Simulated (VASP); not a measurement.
Write the native input for VASP 6.6.1 that does the following.

- Task: single point
- Functional: PBE
- Potentials or basis: VASP PAW PBE potentials, release 64 (Si, Ru_pv)
- Cutoff: 500 eV
- k mesh: 3 × 3 × 3
- Occupations: gaussian, width 0.2 eV
- Spin: no spin polarisation
- Dipole correction: no
- Further INCAR settings: ALGO = Normal; EDIFF = 1e-06; NBANDS = 41

The structure of Si4Ru lies in POSCAR:

```
Si4Ru
1.0
   -3.6463050260      3.6463050260      2.9278707702
    3.6463050260     -3.6463050260      2.9278707702
    3.6463050260      3.6463050260     -2.9278707702
Si Ru
8 2
Direct
    0.0365080946      0.8564337669      0.1800743277
    0.0736405608      0.3935662331      0.6800743277
    0.6064337669      0.9263594392      0.3199256723
    0.6763594392      0.8564337669      0.8199256723
    0.1435662331      0.3236405608      0.1800743277
    0.7134919054      0.3935662331      0.3199256723
    0.6064337669      0.2865080946      0.6800743277
    0.1435662331      0.9634919054      0.8199256723
    0.5000000000      0.5000000000      0.0000000000
    0.2500000000      0.7500000000      0.5000000000
```

The cell was generated, and may not be a known phase.

One way to write it, as run:

INCAR

```
SYSTEM = Si4Ru
PREC = Accurate ; ENCUT = 500
EDIFF = 1E-6 ; ISMEAR = 0
SIGMA = 0.2 ; LREAL = .FALSE.
LASPH = .TRUE. ; NELM = 120
ALGO = Normal ; ISIF = 2
LWAVE = .FALSE. ; LCHARG = .TRUE.
GGA = PE ; LELF = .TRUE.
LVHAR = .TRUE. ; NBANDS = 41
GGA_COMPAT = .FALSE.
```

KPOINTS

```
Automatic mesh
0
G
  3 3 3
  0 0 0
```

Potentials or basis: VASP PAW PBE potentials, release 64 (Si, Ru_pv).

Command:

```sh
$ cat potpaw_PBE.64/Si/POTCAR potpaw_PBE.64/Ru_pv/POTCAR > POTCAR
$ mpirun -np 1 vasp_std > vasp.out
```

Results of the run:

The pressure is 0.1 GPa, the largest force is 0.008 eV/Å and the band gap on the k mesh is zero (bands 30 and 31 overlap by 1.73 eV).

Caveat: the k points lie up to 0.46 Å⁻¹ apart, too coarse for converged energies and pressures of a metal.

It took 64 s on 1 thread of AMD EPYC (Zen 3), on a shared host, peak memory 0.28 GiB.
